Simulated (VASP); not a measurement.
# TaS2 (r.ap) in VASP: single point with PBEsol

Aim: the single point of TaS2 (r.ap) with PBEsol.

All numbers are computed with VASP 6.6.1; they aren't measurements. Logs are shortened: lines on timing, memory, paths and dates and some standing lists are left out, and cuts for length are marked.

## 1. The cell of the first run

The cell holds a slab with vacuum, 3 atoms: a = 3.238 Å, b = 3.238 Å, c = 24.520 Å, α = 90.00°, β = 90.00°, γ = 120.00°.

## 2. Single point, PBEsol

The input, INCAR:

```
SYSTEM = TaS2
PREC = Accurate ; ENCUT = 400
EDIFF = 1E-6 ; ISMEAR = 0
SIGMA = 0.04 ; LREAL = .FALSE.
LASPH = .TRUE. ; NELM = 120
ALGO = Normal ; ISIF = 2
LWAVE = .FALSE. ; LCHARG = .FALSE.
LDIPOL = .TRUE. ; IDIPOL = 3
DIPOL = 0.5 0.5 0.379 ; GGA = PS
NBANDS = 18 ; GGA_COMPAT = .FALSE.
NELMDL = -8
```

The input, KPOINTS:

```
Automatic mesh
0
G
  12 12 1
  0 0 0
```

The input, POSCAR:

```
TaS2
1.0
    3.2376259060      0.0000000000      0.0000000000
   -1.6188129530      2.8038662825      0.0000000000
    0.0000000000      0.0000000000     24.5200000000
S Ta
2 1
Direct
    0.6666666667      0.3333333333      0.3148567443
    0.6666666667      0.3333333333      0.4433608134
    0.3333333333      0.6666666667      0.3793953950
```

Potentials or basis: VASP PAW PBE potentials, release 64 (S, Ta_pv).

Run with:

```sh
$ cat potpaw_PBE.64/S/POTCAR potpaw_PBE.64/Ta_pv/POTCAR > POTCAR
$ mpirun -np 1 vasp_std > vasp.out
```

OUTCAR:

```text
SYSTEM = TaS2
   PREC = Accurate
   ENCUT = 400
   EDIFF = 1E-6
   ISMEAR = 0
   LREAL = .FALSE.
   LASPH = .TRUE.
   NELM = 120
   ISIF = 2
   GGA = PS
   NELMDL = -8

 ion  position               nearest neighbor table
   1  0.667  0.333  0.315-   3 2.45   3 2.45   3 2.45
   2  0.667  0.333  0.443-   3 2.44   3 2.44   3 2.44
   3  0.333  0.667  0.379-   2 2.44   2 2.44   2 2.44   1 2.45   1 2.45   1 2.45

  LATTYP: Found a hexagonal cell.
 ALAT       =     3.2376259060
 C/A-ratio  =     7.5734506431

  Lattice vectors:

 A1 = (   3.2376259060,   0.0000000000,   0.0000000000)
 A2 = (  -1.6188129530,   2.8038662825,   0.0000000000)
 A3 = (   0.0000000000,   0.0000000000,  24.5200000000)

Analysis of symmetry for initial positions (statically):
=====================================================================
 Subroutine PRICEL returns:
 Original cell was already a primitive cell.

 Routine SETGRP: Setting up the symmetry group for a
 hexagonal supercell.

 Subroutine GETGRP returns: Found  6 space group operations
 (whereof  6 operations were pure point group operations)
 out of a pool of 24 trial point group operations.

The static configuration has the point symmetry C_3v.

Analysis of symmetry for dynamics (positions and initial velocities):
=====================================================================
 Subroutine PRICEL returns:
 Original cell was already a primitive cell.

 Routine SETGRP: Setting up the symmetry group for a
 hexagonal supercell.

 Subroutine GETGRP returns: Found  6 space group operations
 (whereof  6 operations were pure point group operations)
 out of a pool of 24 trial point group operations.

The dynamic configuration has the point symmetry C_3v.

 Subroutine INISYM returns: Found  6 space group operations
 (whereof  6 operations are pure point group operations),
 and found     1 'primitive' translations

----------------------------------------------------------------------------------------

                                     Primitive cell

  volume of cell :     222.5894

  direct lattice vectors                    reciprocal lattice vectors
     3.237625906  0.000000000  0.000000000     0.308868297  0.178325194  0.000000000
    -1.618812953  2.803866283  0.000000000     0.000000000  0.356650389  0.000000000
     0.000000000  0.000000000 24.520000000     0.000000000  0.000000000  0.040783034

  length of vectors
     3.237625906  3.237625906 24.520000000     0.356650389  0.356650389  0.040783034

  position of ions in fractional coordinates (direct lattice)
     0.666666667  0.333333333  0.314856744
     0.666666667  0.333333333  0.443360813
     0.333333333  0.666666667  0.379395395

  ion indices of the primitive-cell ions
   primitive index   ion index
                 1           1
                 2           2
                 3           3

----------------------------------------------------------------------------------------

 KPOINTS: Automatic mesh

Automatic generation of k-mesh.
 Grid dimensions read from file:
 generate k-points for:   12   12    1

 Generating k-lattice:

  Cartesian coordinates                     Fractional coordinates (reciprocal lattice)
     0.025739025  0.014860433  0.000000000     0.083333333  0.000000000  0.000000000
     0.000000000  0.029720866  0.000000000     0.000000000  0.083333333  0.000000000
     0.000000000  0.000000000  0.040783034     0.000000000  0.000000000  1.000000000

  Length of vectors
     0.029720866  0.029720866  0.040783034

  Shift w.r.t. Gamma in fractional coordinates (k-lattice)
     0.000000000  0.000000000  0.000000000

 Subroutine IBZKPT returns following result:
 ===========================================

 Found     19 irreducible k-points:

 Following reciprocal coordinates:
            Coordinates               Weight
  0.000000  0.000000  0.000000      1.000000
  0.083333 -0.000000  0.000000      6.000000
  0.166667  0.000000  0.000000      6.000000
  0.250000  0.000000  0.000000      6.000000
  0.333333  0.000000  0.000000      6.000000
  0.416667  0.000000  0.000000      6.000000
[... 11 lines left out ...]
  0.333333  0.250000  0.000000     12.000000
  0.333333  0.333333  0.000000      2.000000
   k-points           NKPTS =     19   k-points in BZ     NKDIM =     19   number of bands    NBANDS=     18
   number of dos      NEDOS =    301   number of ions     NIONS =      3
   total plane-waves  NPLWV =  92160
   dimension x,y,z NGX =    24 NGY =   24 NGZ =  160
   dimension x,y,z NGXF=    48 NGYF=   48 NGZF=  320
   ions per type =               2   1
   NGX,Y,Z   is equivalent  to a cutoff of  12.32, 12.32, 10.85 a.u.
   NGXF,Y,Z  is equivalent  to a cutoff of  24.65, 24.65, 21.70 a.u.
 SYSTEM =  TaS2
   PREC   = accura    normal or accurate (medium, high low for compatibility)
   ISTART =      0    job   : 0-new  1-cont  2-samecut
   ICHARG =      2    charge: 1-file 2-atom 10-const
   ISPIN  =      1    spin polarized calculation?
   LNONCOLLINEAR =      F non collinear calculations
   LSORBIT =      F    spin-orbit coupling
   LASPH  =      T    aspherical Exc in radial PAW
   ENCUT  =  400.0 eV  29.40 Ry    5.42 a.u.   5.28  5.28 39.99*2*pi/ulx,y,z
   NELM   =    120;   NELMIN=  2; NELMDL= -8     # of ELM steps
   EDIFF  = 0.1E-05   stopping-criterion for ELM
   LREAL  =      F    real-space projection
   EDIFFG = 0.1E-04   stopping-criterion for IOM
   NSW    =      0    number of steps for IOM
   IBRION =     -1    ionic relax: 0-MD 1-quasi-New 2-CG
   NFREE  =      0    steps in history (QN), initial steepest desc. (CG)
   ISIF   =      2    stress and relaxation
   ISYM   =      2    0-nonsym 1-usesym 2-fastsym
   POTIM  = 0.5000    time-step for ionic-motion
   TEBEG  =    0.0;   TEEND  =   0.0 temperature during run
   PSTRESS=    0.0 pullay stress
   NELECT =      23.0000    total number of electrons
   NUPDOWN=      -1.0000    fix difference up-down
   EMIN   =  10.00;   EMAX   =-10.00  energy-range for DOS
   EFERMI =   0.00;   METHOD = LEGACY
   ISMEAR =     0;   SIGMA  =   0.04  broadening in eV -4-tet -1-fermi 0-gaus
   EFERMI_NEDOS =   21; number of points for ismear=-14 and -15
   IALGO  =     38    algorithm
   IMIX   =      4    mixing-type and parameters
     AMIX     =   0.40;   BMIX     =  1.00
     AMIX_MAG =   1.60;   BMIX_MAG =  1.00
  volume/ion in A,a.u.               =      74.20       500.70
  Fermi-wavevector in a.u.,A,eV,Ry     =   0.768215  1.451715  8.029531  0.590154
  Thomas-Fermi vector in A             =   1.868939
   LORBIT       =      0    0 simple, 1 ext, 2 COOP (PROOUT), +10 PAW based schemes
   GGA     = PS    functional components
   LHFCALC =     F    Hartree Fock is set to
   AEXX    =    0.0000 exact exchange contribution
   IVDW    =     0    specifies the selected vdW correction
   LEPSILON=     F    determine dielectric tensor
   LRPA    =     F    only Hartree local field effects (RPA)
 non-spin polarized calculation
 Gauss-broadening in eV      SIGMA  =   0.04
  energy-cutoff  :      400.00
  volume of cell :      222.59
 maximum number of plane-waves:      4069
 NGX is ok and might be reduce to    24
   NGX = 11   NGY = 11   NGZ = 79

 dipolmoment           0.000000      0.000000      0.000137 electrons x Angstroem

 number of electron      23.0000002 magnetization

 dipolmoment           0.000000      0.000000     -0.001697 electrons x Angstroem

 Free energy of the ion-electron system (eV)
  ---------------------------------------------------
  ext. energy  EPLUGINS =         0.00000000
  ---------------------------------------------------
  free energy    TOTEN  =       -24.56132115 eV

  energy without entropy =      -24.55938585  energy(sigma->0) =      -24.56035350

 E-fermi :  -3.2257     XC(G=0):  -3.0880

 val. band max:       -3.2482810459   @ k =   0.2500   0.0000   0.0000
 cond. band min:      -3.0930336183   @ k =   0.3333   0.1667   0.0000
 fundamental gap:      0.1552474276
 Fermi energy:        -3.2257156840

 k-point     1 :       0.0000    0.0000    0.0000
  band No.  band energies     occupation
      1     -37.4624      2.00000
      2     -37.2756      2.00000
      3     -37.2756      2.00000
      4     -17.4046      2.00000
      5     -15.7772      2.00000
      6      -9.0259      2.00000
[... 10 lines left out ...]
     17       1.8924      0.00000
     18       2.4757      0.00000

 k-point     2 :       0.0833   -0.0000    0.0000
  band No.  band energies     occupation
      1     -37.4570      2.00000
      2     -37.3041      2.00000
      3     -37.2821      2.00000
      4     -17.2928      2.00000
      5     -15.7419      2.00000
      6      -8.8913      2.00000
[... 10 lines left out ...]
     17       2.3100      0.00000
     18       2.6134      0.00000

 k-point     3 :       0.1667    0.0000    0.0000
  band No.  band energies     occupation
      1     -37.4422      2.00000
      2     -37.3809      2.00000
      3     -37.2996      2.00000
      4     -16.9761      2.00000
      5     -15.6421      2.00000
      6      -8.5267      2.00000
[... 10 lines left out ...]
     17       2.8899      0.00000
     18       3.0048      0.00000

 k-point     4 :       0.2500    0.0000    0.0000
  band No.  band energies     occupation
      1     -37.4841      2.00000
      2     -37.4218      2.00000
      3     -37.3234      2.00000
      4     -16.5102      2.00000
      5     -15.4961      2.00000
      6      -8.1462      2.00000
[... 270 lines left out ...]
      4     -15.4113      2.00000
      5     -15.1349      2.00000
      6      -8.3540      2.00000
[... 10 lines left out ...]
     17       4.1547      0.00000
     18       5.1204      0.00000

 k-point    18 :       0.3333    0.2500    0.0000
  band No.  band energies     occupation
      1     -37.6146      2.00000
      2     -37.4897      2.00000
      3     -37.3735      2.00000
      4     -15.1789      2.00000
      5     -15.0500      2.00000
      6      -8.3218      2.00000
[... 10 lines left out ...]
     17       3.6912      0.00000
     18       4.9843      0.00000

 k-point    19 :       0.3333    0.3333    0.0000
  band No.  band energies     occupation
      1     -37.5836      2.00000
      2     -37.5379      2.00000
      3     -37.3708      2.00000
      4     -15.0967      2.00000
      5     -15.0114      2.00000
      6      -8.3736      2.00000
[... 10 lines left out ...]
     17       3.9628      0.00000
     18       4.4001      0.00000

------------------------ aborting loop because EDIFF is reached ----------------------------------------

 vacuum level on the upper side and lower side of the slab       (xc-potential included)        -0.024         0.009

  FORCE on cell =-STRESS in cart. coord.  units (eV):
  Direction    XX          YY          ZZ          XY          YZ          ZX
  --------------------------------------------------------------------------------------
  -------------------------------------------------------------------------------------
  Total        1.8814824      1.8814824      0.1268432      0.0000000      0.0000000      0.0000000
  in kB       13.5427327     13.5427327      0.9130055      0.0000000      0.0000000      0.0000000
  external PRESSURE =       9.3328236 kB  Pullay stress =       0.0000000 kB

 VOLUME and BASIS-vectors are now :
 -----------------------------------------------------------------------------
  energy-cutoff  :      400.00
  volume of cell :      222.59
      direct lattice vectors                 reciprocal lattice vectors
     3.237625906  0.000000000  0.000000000     0.308868297  0.178325194  0.000000000
    -1.618812953  2.803866283  0.000000000     0.000000000  0.356650389  0.000000000
     0.000000000  0.000000000 24.520000000     0.000000000  0.000000000  0.040783034

 POSITION                                       TOTAL-FORCE (eV/Angst)
 -----------------------------------------------------------------------------------
      1.61881      0.93462      7.72029        -0.000000      0.000000      0.041630
      1.61881      0.93462     10.87121         0.000000     -0.000000      0.138230
     -0.00000      1.86924      9.30278        -0.000000      0.000000     -0.179859
 -----------------------------------------------------------------------------------
    total drift:                               -0.000000      0.000000      0.000081

  FREE ENERGIE OF THE ION-ELECTRON SYSTEM (eV)
  ---------------------------------------------------
  free  energy   TOTEN  =       -24.5613211550 eV

  energy  without entropy=      -24.5593858452  energy(sigma->0) =      -24.56035350

 vacuum level on the upper side and lower side of the slab         2.623         2.659
```

Run time: 3 min. Hardware: 1 thread of Intel Xeon 8259CL, shared host; peak memory 0.29 GiB.

Results:

```
Free energy   : -24.5613 eV
Largest force : 0.180 eV/Å
```

Forces in eV/Å, atoms in the order of the input:
```
S    0.000  0.000  0.042
S    0.000  0.000  0.138
Ta   0.000  0.000 -0.180
```

Caveat: the PAW data sets were made with another functional, which shifts forces and pressure a little; spin-orbit coupling is left out, which moves the levels of the heavy elements.
